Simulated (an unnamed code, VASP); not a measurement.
# Two plane-wave programs on LiFeN

```xyz
3
Lattice="3.0593 0.0000 0.0000 -1.5296 2.6494 0.0000 0.0000 0.0000 4.2581" Properties=species:S:1:pos:R:3 pbc="T T T"
Li    0.0000    1.7663    0.0000
Fe    1.5296    0.8831    2.1291
N     0.0000    1.7663    2.1291
```

Alike in both runs: task single point; functional LDA; k mesh 13 × 13 × 8; occupations fermi-dirac, width 0.05 eV; collinear spin; Hubbard terms Fe d U = 3.5 eV.

```csv
,VASP,unnamed code
version,VASP 6.6.1,unnamed code
potentials or method,"VASP PAW LDA potentials, release 64 (Li_sv, Fe, N), cutoff 520 eV","plane waves, PAW"
valence electrons in the cell,16,24
```

|  | VASP | unnamed code | unnamed code less VASP |
| --- | --- | --- | --- |
| net moment per atom (μB) | 0.96 | 0.96 | +0.004 |
| size of the moment on the site where the two differ most (μB) | 2.81 | 2.37 | -0.442 |

LDA's correlation is that of Perdew and Zunger in VASP and of Perdew and Wang (1992) in the unnamed code. Site moments also hang on the region over which each program counts them. The programs project onto different local orbitals, so the same U acts differently, and such runs can settle in different states. VASP's potentials hold 16 valence electrons a cell and the unnamed code's 24, so a difference there can come from the potentials and not from the codes. The unnamed code's warnings: filled band counts differ across k points.

Noted on VASP's run: the cutoff is under 1.25 times that of the potentials, so the pressure is a little rough.
